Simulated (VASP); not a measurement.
A run of VASP 6.6.1 is set up as follows.

File INCAR:

```
SYSTEM = La
PREC = Accurate
ENCUT = 520
EDIFF = 1E-6
ISMEAR = -1
SIGMA = 0.05
LREAL = .False.
LASPH = .True.
NELM = 150
ALGO = Normal
ISIF = 2
LWAVE = .False.
LCHARG = .False.
MAGMOM = 0 0 0 0 0 0
LORBIT = 11
LSORBIT = .True.
GGA_COMPAT = .False.
LORBMOM = .True.
LMAXMIX = 6
GGA = PE
NBANDS = 34
```

KPOINTS

```
Automatic mesh
0
Gamma
  11 11 6
  0 0 0
```

POSCAR

```
La
1.0
    3.7500020507      0.0000000000      0.0000000000
   -1.8750010253      3.2475970401      0.0000000000
    0.0000000000      0.0000000000      6.0700000000
La
2
Direct
    0.3333333333      0.6666666667      0.2500000000
    0.6666666667      0.3333333333      0.7500000000
```

Potentials or basis: VASP PAW PBE potentials, release 64 (La).

The run is started by

```sh
$ cat potpaw_PBE.64/La/POTCAR > POTCAR
$ mpirun -np 1 vasp_ncl > vasp.out
```

(1) What does it give for the pressure?

(2) What does it give for the net moment?

## Answers

(1) 0.4 GPa.

(2) 0.00 μB per cell.

Timing: the PBE single point with spin-orbit coupling behind this (2 atoms in its input) took 21 min (wall time) on one MPI rank of Intel Xeon 8259CL. The host was shared with other jobs, which can slow a run.
